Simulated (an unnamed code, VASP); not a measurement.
# Two plane-wave programs on Ti

```
Ti
1.0
     4.56233    0.00000    0.00000
    -2.28117    3.95110    0.00000
     0.00000    0.00000    2.83970
Ti
3
Direct
  0.99148 0.98296 0.00000
  0.33759 0.67519 0.50000
  0.67093 0.34186 0.50000
```

Change from the starting cell: mode 6 frozen in at -0.066 Å, equal normal strain along x, y and z +0.0250.

Alike in both runs: task single point; functional LDA; k mesh 12 × 12 × 14; occupations gaussian, width 0.15 eV; no spin polarisation.

```csv
,VASP,unnamed code
version,VASP 6.6.1,unnamed code
potentials or method,"VASP PAW LDA potentials, release 64 (Ti_sv)","scalar-relativistic, plane waves, PAW"
plane-wave cutoff (eV),520,520
valence electrons in the cell,36,36
```

|  | VASP | unnamed code | unnamed code less VASP |
| --- | --- | --- | --- |
| gap on the k mesh at the Fermi level (eV) | none | none | - |
| pressure (GPa) | -8.1 | -8.1 | +0.09 |
| traceless stress, the component that is largest in VASP (GPa) | -0.58 | -0.60 | -0.019 |
| rms of the force components (eV/Å) | 0.097 | 0.097 | +0.0006 |

The unnamed code warns that its potentials were made for another functional, while VASP's fit it. LDA's correlation is that of Perdew and Zunger in VASP and of Perdew and Wang (1992) in the unnamed code. Atom by atom the forces differ by 0.001 eV/Å (rms over components). A gap of «none» marks a metal or a gap that the smearing closes.

Run times:

- unnamed code: 47 s of wall time on 2 threads of an Arm Neoverse N1, started by `dft run input.yaml --threads 2 --pin off --max-ram 4096MiB --backend cpu --events-out ev --progress --plain --runs-dir out`.

Each time is that of a single run on a shared host, so it is rough. A run may also have computed things that aren't shown. The unnamed code was a development build.
